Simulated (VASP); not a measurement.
# InSe2 (P4/nmm) in VASP: notebook, part 2 of 2

VASP 6.6.1.

**3. Single point, PBE (strain -0.080 along x and y, +0.040 along z)**

Input file INCAR:

```
ALGO = Normal
EDIFF = 1E-7
ENCUT = 520
GGA = PE
ISIF = 2
ISMEAR = 0
LASPH = T
LCHARG = F
LREAL = F
LWAVE = F
NBANDS = 34
NELM = 100
PREC = Accurate
SIGMA = 0.15
```

Input file KPOINTS:

```
k-points
0
Gamma
  12 12 6
```

Input file POSCAR:

```
InSe2
1.0
    3.5764018108      0.0000000000      0.0000000000
    0.0000000000      3.5764018108      0.0000000000
    0.0000000000      0.0000000000     10.1218363586
In Se
2 4
Direct
    0.0000000000      0.5000000000      0.7035851637
    0.5000000000      0.0000000000      0.2964148363
    0.0000000000      0.5000000000      0.3657877574
    0.5000000000      0.0000000000      0.6342122426
    0.0000000000      0.0000000000      0.0000000000
    0.5000000000      0.5000000000      0.0000000000
```

Potentials or basis: VASP PAW PBE potentials, release 64 (In_d, Se).

On the command line:

```sh
$ cat potpaw_PBE.64/In_d/POTCAR potpaw_PBE.64/Se/POTCAR > POTCAR
$ mpirun -np 1 vasp_std > vasp.out
```

OUTCAR:

```text
EDIFF = 1E-7
   ENCUT = 520
   GGA = PE
   ISIF = 2
   ISMEAR = 0
   LASPH = T
   LREAL = F
   NELM = 100
   PREC = Accurate

 ion  position               nearest neighbor table
   1  0.000  0.500  0.704-   4 2.62   4 2.62   4 2.62   4 2.62
   2  0.500  0.000  0.296-   3 2.62   3 2.62   3 2.62   3 2.62
   3  0.000  0.500  0.366-   2 2.62   2 2.62   2 2.62   2 2.62
   4  0.500  0.000  0.634-   1 2.62   1 2.62   1 2.62   1 2.62
   5  0.000  0.000  0.000-   6 2.53   6 2.53   6 2.53   6 2.53
   6  0.500  0.500  0.000-   5 2.53   5 2.53   5 2.53   5 2.53

  LATTYP: Found a simple tetragonal cell.
 ALAT       =     3.5764018108
 C/A-ratio  =     2.8301731444

  Lattice vectors:

 A1 = (   3.5764018108,   0.0000000000,   0.0000000000)
 A2 = (   0.0000000000,   3.5764018108,   0.0000000000)
 A3 = (   0.0000000000,   0.0000000000,  10.1218363586)

Analysis of symmetry for initial positions (statically):
=====================================================================
 Subroutine PRICEL returns:
 Original cell was already a primitive cell.

[... 183 lines left out ...]
 cond. band min:       6.9803977368   @ k =   0.0833   0.0833   0.3333
 fundamental gap:      0.0084395377
 Fermi energy:         6.9744378502

 k-point     1 :       0.0000    0.0000    0.0000
  band No.  band energies     occupation
      1     -10.0147      2.00000
      2      -8.9094      2.00000
      3      -8.8327      2.00000
      4      -8.2999      2.00000
      5      -8.2976      2.00000
      6      -8.1632      2.00000
[... 877 lines left out ...]
     33      12.7283      0.00000
     34      13.1395      0.00000

 [... further k-points ...]

------------------------ aborting loop because EDIFF is reached ----------------------------------------

  FORCE on cell =-STRESS in cart. coord.  units (eV):
  Direction    XX          YY          ZZ          XY          YZ          ZX
  --------------------------------------------------------------------------------------
  -------------------------------------------------------------------------------------
  Total       19.8130879     19.8130879      0.9356458      0.0000000      0.0000000      0.0000000
  in kB      245.1945572    245.1945572     11.5789755      0.0000000      0.0000000      0.0000000
  external PRESSURE =     167.3226967 kB  Pullay stress =       0.0000000 kB

 VOLUME and BASIS-vectors are now :
 -----------------------------------------------------------------------------
  energy-cutoff  :      520.00
  volume of cell :      129.46
      direct lattice vectors                 reciprocal lattice vectors
     3.576401811  0.000000000  0.000000000     0.279610640  0.000000000  0.000000000
     0.000000000  3.576401811  0.000000000     0.000000000  0.279610640  0.000000000
     0.000000000  0.000000000 10.121836359     0.000000000  0.000000000  0.098796302

 POSITION                                       TOTAL-FORCE (eV/Angst)
 -----------------------------------------------------------------------------------
      0.00000      1.78820      7.12157         0.000000     -0.000000      1.002850
      1.78820      0.00000      3.00026         0.000000     -0.000000     -1.002850
      0.00000      1.78820      3.70244         0.000000      0.000000      0.459109
      1.78820      0.00000      6.41939         0.000000      0.000000     -0.459109
      0.00000      0.00000      0.00000        -0.000000      0.000000     -0.000000
      1.78820      1.78820      0.00000         0.000000     -0.000000     -0.000000
 -----------------------------------------------------------------------------------
    total drift:                                0.000000      0.000000     -0.000000

  FREE ENERGIE OF THE ION-ELECTRON SYSTEM (eV)
  ---------------------------------------------------
  free  energy   TOTEN  =       -18.8435223422 eV

  energy  without entropy=      -18.8248327082  energy(sigma->0) =      -18.83417753
```

Wall time 8.7 min (1 thread of AMD EPYC 7R13 (Zen 3), shared host); peak memory 0.48 GiB.

What came out:

```
Free energy            : -18.8435 eV
Pressure               : 16.7 GPa
Largest force          : 1.003 eV/Å
Band gap on the k mesh : zero (bands 25 and 26 overlap by 2.90 eV)
```

Forces in eV/Å, atoms in the order of the input:
```
In   0.000  0.000  1.003
In   0.000  0.000 -1.003
Se   0.000  0.000  0.459
Se   0.000  0.000 -0.459
Se   0.000  0.000  0.000
Se   0.000  0.000  0.000
```

Caveat: the cell differs from its parent crystal (strain -0.080 along x and y, +0.040 along z); the stress differs along the axes, from 1 to 25 GPa; spin-orbit coupling is left out, which moves the levels of the heavy elements; forces of over 1 eV/Å act on the atoms, so gaps and moduli don't describe the material at rest.

**4. Single point, PBE (strain -0.040 along x and y, -0.040 along z)**

Input file INCAR:

```
PREC     = Accurate       # precision mode
ENCUT    = 520            # plane-wave cutoff, eV
EDIFF    = 1E-7           # SCF threshold, eV
ISMEAR   = 0              # smearing method
SIGMA    = 0.15           # smearing width, eV
LREAL    = F              # projectors in reciprocal space
LASPH    = T              # aspherical terms in the spheres
NELM     = 60             # most SCF steps
ALGO     = Normal         # electronic algorithm
ISIF     = 2              # what is computed and relaxed
LWAVE    = F              # write WAVECAR
LCHARG   = F              # write CHGCAR
GGA      = PE             # functional
NBANDS   = 34             # bands
```

Input file KPOINTS:

```
Automatic mesh
0
Gamma
  12 12 6
```

POSCAR, as its differences from that of step 3:

```diff
@@ -2,5 +2,5 @@
 1.0
-    3.5764018108      0.0000000000      0.0000000000
-    0.0000000000      3.5764018108      0.0000000000
-    0.0000000000      0.0000000000     10.1218363586
+    3.7318975417      0.0000000000      0.0000000000
+    0.0000000000      3.7318975417      0.0000000000
+    0.0000000000      0.0000000000      9.3432335618
 In Se
```

On the command line:

```sh
$ cat potpaw_PBE.64/In_d/POTCAR potpaw_PBE.64/Se/POTCAR > POTCAR
$ mpirun -np 1 vasp_std > vasp.out
```

Wall time 8.2 min (1 thread of AMD EPYC 7R13 (Zen 3), shared host); peak memory 0.46 GiB.

Results (log left out):

- Free energy: -19.8829 eV
- Pressure: 9.2 GPa
- Largest force: 0.346 eV/Å
- Band gap on the k mesh: zero (bands 25 and 26 overlap by 2.58 eV)

Forces on the atoms (eV/Å):
```
In   0.000  0.000  0.346
In   0.000  0.000 -0.346
Se   0.000  0.000  0.157
Se   0.000  0.000 -0.157
Se   0.000  0.000  0.000
Se   0.000  0.000  0.000
```

Stress tensor (GPa, compression positive):
```
11.49  0.00  0.00
 0.00 11.49  0.00
 0.00  0.00  4.59
```

Levels at points of the mesh, in eV from the Fermi level:
```
           k point  band 23  band 24  band 25  band 26  band 27  band 28
(0.00, 0.00, 0.00)    -2.01    -1.66     0.36     0.63     3.12     3.50
(0.50, 0.00, 0.00)    -1.25    -1.25    -1.03    -1.03     2.07     2.07
(0.50, 0.50, 0.00)    -1.73    -1.73    -1.18    -1.18     2.54     2.54
(0.00, 0.00, 0.50)    -1.94    -0.81     0.36     0.65     2.04     3.30
(0.50, 0.00, 0.50)    -1.11    -1.11    -1.05    -1.05     1.28     1.28
(0.50, 0.50, 0.50)    -2.00    -2.00    -1.66    -1.66     3.55     3.55
```

Caveat: the cell differs from its parent crystal (strain -0.040 along x and y, -0.040 along z); the stress differs along the axes, from 5 to 11 GPa; spin-orbit coupling is left out, which moves the levels of the heavy elements.

**5. Summary**

| cell | gap on the mesh (eV) | pressure (GPa) | largest force (eV/Å) |
| --- | --- | --- | --- |
| a = 3.732, b = 3.732, c = 8.954 Å, 6 atoms | none | 11.8 | 0.25 |
| a = 3.576, b = 3.576, c = 10.122 Å, 6 atoms | none | 16.7 | 1.00 |
| a = 3.732, b = 3.732, c = 9.343 Å, 6 atoms | none | 9.2 | 0.35 |

Alike in all rows: task single point; level PBE; potentials or basis VASP PAW PBE potentials, release 64 (In_d, Se); no spin polarisation; k mesh 12 × 12 × 6; cutoff (eV) 520; smearing gaussian 0.15 eV.

Caveats: spin-orbit coupling is left out, which moves the levels of the heavy elements; the cell stands under pressure (at least some runs); the stress differs along the axes, from 1 to 25 GPa (at least some runs); forces of over 1 eV/Å act on the atoms, so gaps and moduli don't describe the material at rest (at least some runs); the stress differs along the axes, from 5 to 11 GPa (at least some runs).

Absolute energies hang on the potentials; compare differences alone.

The gap in the log of VASP goes by the Fermi energy; the results here count the filled bands.